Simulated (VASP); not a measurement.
Write the native input for VASP 6.6.1 that does the following.

```yaml
Task: single point
Functional: PBE
Potentials_or_basis: VASP PAW PBE potentials, release 64 (Br)
Cutoff: 520 eV
k_mesh: 15 × 15 × 15
Occupations: gaussian, width 0.1 eV
Spin: no spin polarisation
Dipole_correction: no
Further_INCAR_settings: ALGO = Normal; EDIFF = 1e-06; NBANDS = 18
```

The structure of Br lies in POSCAR:

```
Br
1.0
    2.0166060618      1.1642880526      6.2376088027
   -2.0166060618      1.1642880526      6.2376088027
    0.0000000000     -2.3285761053      6.2376088027
Br
3
Direct
    0.0000000000      0.0000000000      0.0000000000
    0.2232161147      0.2232161147      0.2232161147
    0.7767838853      0.7767838853      0.7767838853
```

The input as run:

INCAR

```
SYSTEM = Br
  ALGO = Normal
  EDIFF = 1E-6
  ENCUT = 520
  GGA = PE
  ISIF = 2
  ISMEAR = 0
  LASPH = .True.
  LCHARG = .True.
  LELF = .True.
  LREAL = .False.
  LVHAR = .True.
  LWAVE = .False.
  NBANDS = 18
  NELM = 60
  PREC = Accurate
  SIGMA = 0.1
```

KPOINTS

```
k-points
0
Gamma
  15 15 15
  0 0 0
```

Potentials or basis: VASP PAW PBE potentials, release 64 (Br).

The run is started by

```sh
$ cat potpaw_PBE.64/Br/POTCAR > POTCAR
$ mpirun -np 1 vasp_std > vasp.out
```

It gave:

```json
{
  "Pressure": "0.0 GPa",
  "Largest force": "0.006 eV/Å",
  "Band gap on the k mesh": "zero (an odd number of electrons rules out a gap without spin polarisation)"
}
```

Caveat: an odd number of electrons without spin polarisation forces a metal; a magnetic or distorted state may lie lower.

Run time: 28 min on 1 thread of Oxide Virtual Turin-like Processor, on a shared host, peak memory 0.6 GiB.
